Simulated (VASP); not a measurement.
# WS2 (P6_3/mmc) in VASP: a series of runs, part 2 of 3

VASP 6.6.1. The steps go on from the part before.

**3. Single point, RPBE**

File INCAR:

```
SYSTEM = WS2
ALGO = Normal
EDIFF = 1E-6
ENCUT = 520
GGA = RP
ISIF = 2
ISMEAR = -1
LASPH = .True.
LCHARG = .False.
LREAL = .False.
LWAVE = .False.
NBANDS = 35
NELM = 100
PREC = Accurate
SIGMA = 0.05
```

File KPOINTS:

```
k-points
0
Gamma
  10 10 3
  0 0 0
```

File POSCAR:

```
WS2
1.0
    3.1370217585      0.0000000000      0.0000000000
   -1.5685108793      2.7167405351      0.0000000000
    0.0000000000      0.0000000000     12.3310603717
W S
2 4
Direct
    0.6666666667      0.3333333333      0.7500000000
    0.3333333333      0.6666666667      0.2500000000
    0.6666666667      0.3333333333      0.3750000000
    0.3333333333      0.6666666667      0.8750000000
    0.6666666667      0.3333333333      0.1250000000
    0.3333333333      0.6666666667      0.6250000000
```

Potentials or basis: VASP PAW PBE potentials, release 64 (W_sv, S).

Run with:

```console
$ cat potpaw_PBE.64/W_sv/POTCAR potpaw_PBE.64/S/POTCAR > POTCAR
$ mpirun -np 1 vasp_std > vasp.out
```

OUTCAR:

```text
SYSTEM = WS2
   EDIFF = 1E-6
   ENCUT = 520
   GGA = RP
   ISIF = 2
   ISMEAR = -1
   LASPH = .True.
   LREAL = .False.
   NELM = 100
   PREC = Accurate

 ion  position               nearest neighbor table
   1  0.667  0.333  0.750-   4 2.38   6 2.38   4 2.38   6 2.38   4 2.38   6 2.38
   2  0.333  0.667  0.250-   3 2.38   5 2.38   3 2.38   5 2.38   3 2.38   5 2.38
   3  0.667  0.333  0.375-   2 2.38   2 2.38   2 2.38
   4  0.333  0.667  0.875-   1 2.38   1 2.38   1 2.38
   5  0.667  0.333  0.125-   2 2.38   2 2.38   2 2.38
   6  0.333  0.667  0.625-   1 2.38   1 2.38   1 2.38

  LATTYP: Found a hexagonal cell.
 ALAT       =     3.1370217585
 C/A-ratio  =     3.9308176101

  Lattice vectors:

 A1 = (   3.1370217585,   0.0000000000,   0.0000000000)
 A2 = (  -1.5685108793,   2.7167405351,   0.0000000000)
 A3 = (   0.0000000000,   0.0000000000,  12.3310603717)

Analysis of symmetry for initial positions (statically):
=====================================================================
 Subroutine PRICEL returns:
 Original cell was already a primitive cell.

 Routine SETGRP: Setting up the symmetry group for a
 hexagonal supercell.

 Subroutine GETGRP returns: Found 24 space group operations
 (whereof 12 operations were pure point group operations)
 out of a pool of 24 trial point group operations.

The static configuration has the point symmetry D_3d.
 The point group associated with its full space group is D_6h.

Analysis of symmetry for dynamics (positions and initial velocities):
=====================================================================
 Subroutine PRICEL returns:
 Original cell was already a primitive cell.

 Routine SETGRP: Setting up the symmetry group for a
 hexagonal supercell.

 Subroutine GETGRP returns: Found 24 space group operations
 (whereof 12 operations were pure point group operations)
 out of a pool of 24 trial point group operations.

The dynamic configuration has the point symmetry D_3d.
 The point group associated with its full space group is D_6h.

 Subroutine INISYM returns: Found 24 space group operations
 (whereof 12 operations are pure point group operations),
 and found     1 'primitive' translations

----------------------------------------------------------------------------------------

                                     Primitive cell

  volume of cell :     105.0911

  direct lattice vectors                    reciprocal lattice vectors
     3.137021758  0.000000000  0.000000000     0.318773690  0.184044075  0.000000000
    -1.568510879  2.716740535  0.000000000     0.000000000  0.368088151  0.000000000
     0.000000000  0.000000000 12.331060372     0.000000000  0.000000000  0.081096027

  length of vectors
     3.137021758  3.137021759 12.331060372     0.368088151  0.368088151  0.081096027

  position of ions in fractional coordinates (direct lattice)
     0.666666667  0.333333333  0.750000000
     0.333333333  0.666666667  0.250000000
     0.666666667  0.333333333  0.375000000
     0.333333333  0.666666667  0.875000000
     0.666666667  0.333333333  0.125000000
     0.333333333  0.666666667  0.625000000

  ion indices of the primitive-cell ions
   primitive index   ion index
[... 32 lines left out ...]

 Following reciprocal coordinates:
            Coordinates               Weight
  0.000000  0.000000  0.000000      1.000000
  0.100000 -0.000000  0.000000      6.000000
  0.200000 -0.000000  0.000000      6.000000
  0.300000  0.000000  0.000000      6.000000
  0.400000  0.000000  0.000000      6.000000
  0.500000  0.000000  0.000000      3.000000
[... 16 lines left out ...]
  0.300000  0.100000  0.333333     24.000000
  0.400000  0.100000  0.333333     24.000000
 [... further k-points ...]
   k-points           NKPTS =     28   k-points in BZ     NKDIM =     28   number of bands    NBANDS=     35
   number of dos      NEDOS =    301   number of ions     NIONS =      6
   total plane-waves  NPLWV =  55296
   dimension x,y,z NGX =    24 NGY =   24 NGZ =   96
   dimension x,y,z NGXF=    48 NGYF=   48 NGZF=  192
   ions per type =               2   4
   NGX,Y,Z   is equivalent  to a cutoff of  12.72, 12.72, 12.94 a.u.
   NGXF,Y,Z  is equivalent  to a cutoff of  25.44, 25.44, 25.89 a.u.
 SYSTEM =  WS2
   PREC   = accura    normal or accurate (medium, high low for compatibility)
   ISTART =      0    job   : 0-new  1-cont  2-samecut
   ICHARG =      2    charge: 1-file 2-atom 10-const
   ISPIN  =      1    spin polarized calculation?
   LNONCOLLINEAR =      F non collinear calculations
   LSORBIT =      F    spin-orbit coupling
   LASPH  =      T    aspherical Exc in radial PAW
   ENCUT  =  520.0 eV  38.22 Ry    6.18 a.u.   5.83  5.83 22.93*2*pi/ulx,y,z
   NELM   =    100;   NELMIN=  2; NELMDL= -5     # of ELM steps
   EDIFF  = 0.1E-05   stopping-criterion for ELM
   LREAL  =      F    real-space projection
   EDIFFG = 0.1E-04   stopping-criterion for IOM
   NSW    =      0    number of steps for IOM
   IBRION =     -1    ionic relax: 0-MD 1-quasi-New 2-CG
   NFREE  =      0    steps in history (QN), initial steepest desc. (CG)
   ISIF   =      2    stress and relaxation
   ISYM   =      2    0-nonsym 1-usesym 2-fastsym
   POTIM  = 0.5000    time-step for ionic-motion
   TEBEG  =    0.0;   TEEND  =   0.0 temperature during run
   PSTRESS=    0.0 pullay stress
   NELECT =      52.0000    total number of electrons
   NUPDOWN=      -1.0000    fix difference up-down
   EMIN   =  10.00;   EMAX   =-10.00  energy-range for DOS
   EFERMI =   0.00;   METHOD = LEGACY
   ISMEAR =    -1;   SIGMA  =   0.05  broadening in eV -4-tet -1-fermi 0-gaus
   EFERMI_NEDOS =   21; number of points for ismear=-14 and -15
   IALGO  =     38    algorithm
   IMIX   =      4    mixing-type and parameters
     AMIX     =   0.40;   BMIX     =  1.00
     AMIX_MAG =   1.60;   BMIX_MAG =  1.00
  volume/ion in A,a.u.               =      17.52       118.20
  Fermi-wavevector in a.u.,A,eV,Ry     =   1.294853  2.446918 22.812142  1.676645
  Thomas-Fermi vector in A             =   2.426410
   LORBIT       =      0    0 simple, 1 ext, 2 COOP (PROOUT), +10 PAW based schemes
   GGA     = RP    functional components
   LHFCALC =     F    Hartree Fock is set to
   AEXX    =    0.0000 exact exchange contribution
   IVDW    =     0    specifies the selected vdW correction
   LEPSILON=     F    determine dielectric tensor
   LRPA    =     F    only Hartree local field effects (RPA)
 non-spin polarized calculation
  energy-cutoff  :      520.00
  volume of cell :      105.09
 maximum number of plane-waves:      2858
 NGX is ok and might be reduce to    24

 number of electron      51.9999993 magnetization

 Free energy of the ion-electron system (eV)
  ---------------------------------------------------
  ext. energy  EPLUGINS =         0.00000000
  ---------------------------------------------------
  free energy    TOTEN  =       -44.50715250 eV

  energy without entropy =      -44.50715220  energy(sigma->0) =      -44.50715235

 E-fermi :   8.2741     XC(G=0): -10.8291

 val. band max:        7.7549928460   @ k =   0.0000   0.0000   0.0000
 cond. band min:       8.9049390733   @ k =   0.2000   0.2000   0.0000
 fundamental gap:      1.1499462273
 Fermi energy:         8.2740835027

 k-point     1 :       0.0000    0.0000    0.0000
  band No.  band energies     occupation
      1     -66.8667      2.00000
      2     -66.8667      2.00000
      3     -31.1499      2.00000
      4     -31.1499      2.00000
      5     -30.9644      2.00000
      6     -30.9644      2.00000
[... 901 lines left out ...]
     34      11.9566      0.00000
     35      12.8559      0.00000

 [... further k-points ...]

------------------------ aborting loop because EDIFF is reached ----------------------------------------

  FORCE on cell =-STRESS in cart. coord.  units (eV):
  Direction    XX          YY          ZZ          XY          YZ          ZX
  --------------------------------------------------------------------------------------
  -------------------------------------------------------------------------------------
  Total        7.4709910      7.4709910      9.2037599     -0.0000000      0.0000000      0.0000000
  in kB      113.8997252    113.8997252    140.3168238     -0.0000000      0.0000000      0.0000000
  external PRESSURE =     122.7054247 kB  Pullay stress =       0.0000000 kB

 VOLUME and BASIS-vectors are now :
 -----------------------------------------------------------------------------
  energy-cutoff  :      520.00
  volume of cell :      105.09
      direct lattice vectors                 reciprocal lattice vectors
     3.137021758  0.000000000  0.000000000     0.318773690  0.184044075  0.000000000
    -1.568510879  2.716740535  0.000000000     0.000000000  0.368088151  0.000000000
     0.000000000  0.000000000 12.331060372     0.000000000  0.000000000  0.081096027

 POSITION                                       TOTAL-FORCE (eV/Angst)
 -----------------------------------------------------------------------------------
      1.56851      0.90558      9.24830         0.000000      0.000000      0.000000
     -0.00000      1.81116      3.08277         0.000000     -0.000000      0.000000
      1.56851      0.90558      4.62415        -0.000000      0.000000      0.965333
     -0.00000      1.81116     10.78968         0.000000      0.000000      0.965333
      1.56851      0.90558      1.54138        -0.000000      0.000000     -0.965333
     -0.00000      1.81116      7.70691         0.000000     -0.000000     -0.965333
 -----------------------------------------------------------------------------------
    total drift:                               -0.000000      0.000000     -0.000000

  FREE ENERGIE OF THE ION-ELECTRON SYSTEM (eV)
  ---------------------------------------------------
  free  energy   TOTEN  =       -44.5071525040 eV

  energy  without entropy=      -44.5071522019  energy(sigma->0) =      -44.50715235
```

OSZICAR:

```text
N       E                     dE             d eps       ncg     rms          rms(c)
DAV:   1     0.520806225547E+03    0.52081E+03   -0.28530E+04  2136   0.149E+03
DAV:   2    -0.125607145090E+02   -0.53337E+03   -0.51305E+03  2194   0.412E+02
DAV:   3    -0.461364548313E+02   -0.33576E+02   -0.32985E+02  2453   0.978E+01
DAV:   4    -0.469733535538E+02   -0.83690E+00   -0.83375E+00  2340   0.162E+01
DAV:   5    -0.469901990563E+02   -0.16846E-01   -0.16835E-01  2354   0.244E+00    0.411E+01
DAV:   6    -0.447995847524E+02    0.21906E+01   -0.73696E+00  2237   0.185E+01    0.182E+01
DAV:   7    -0.446011485643E+02    0.19844E+00   -0.21902E+00  2144   0.756E+00    0.689E+00
DAV:   8    -0.445057820847E+02    0.95366E-01   -0.36576E-01  2239   0.410E+00    0.226E+00
DAV:   9    -0.445090143778E+02   -0.32323E-02   -0.40610E-02  2371   0.106E+00    0.129E+00
DAV:  10    -0.445074937324E+02    0.15206E-02   -0.25842E-02  2351   0.997E-01    0.320E-01
DAV:  11    -0.445070230313E+02    0.47070E-03   -0.44140E-03  2140   0.389E-01    0.152E-01
DAV:  12    -0.445070534902E+02   -0.30459E-04   -0.21047E-04  2264   0.766E-02    0.821E-02
DAV:  13    -0.445071335841E+02   -0.80094E-04   -0.86449E-05  2131   0.474E-02    0.652E-02
DAV:  14    -0.445071521879E+02   -0.18604E-04   -0.47819E-05  2197   0.357E-02    0.484E-02
DAV:  15    -0.445071525040E+02   -0.31610E-06   -0.76067E-06  2064   0.172E-02
   1 F= -.44507153E+02 E0= -.44507152E+02  d E =-.302067E-06
```

stdout:

```text
POSCAR found type information on POSCAR W S
 POSCAR found :  2 types and       6 ions
 scaLAPACK will be used
 -----------------------------------------------------------------------------
|                                                                             |
|                                                                             |
|     You enforced a specific xc type in the INCAR file but a different       |
|     I HOPE YOU KNOW WHAT YOU ARE DOING!                                     |
|                                                                             |
 -----------------------------------------------------------------------------

 LDA part: xc-table for (Slater+PW92), standard interpolation
 POSCAR, INCAR and KPOINTS ok, starting setup
 FFT: planning ... GRIDC
 FFT: planning ... GRID_SOFT
 FFT: planning ... GRID
 WAVECAR not read
 entering main loop
```

Wall time 71 s (1 thread of Intel Xeon Platinum 8259CL at 2.50GHz (Skylake/Cascade Lake), shared host); peak memory 0.27 GiB.

What came out:

```
Free energy            : -44.5072 eV
Pressure               : 12.3 GPa
Largest force          : 0.965 eV/Å
Band gap on the k mesh : 1.15 eV (least direct gap 2.20 eV)
```

Forces in eV/Å, atoms in the order of the input:
```
W    0.000  0.000  0.000
W    0.000  0.000  0.000
S    0.000  0.000  0.965
S    0.000  0.000  0.965
S    0.000  0.000 -0.965
S    0.000  0.000 -0.965
```

Caveat: the cell stands under pressure; the PAW data sets were made with another functional, which shifts forces and pressure a little; spin-orbit coupling is left out, which moves the levels of the heavy elements; this functional lacks dispersion, which binds layers or chains, so the pressure and a relaxed spacing across them are unreliable. RPBE gaps usually lie below the measured ones, often by a third to a half.

(Part 2 of 3 ends here.)
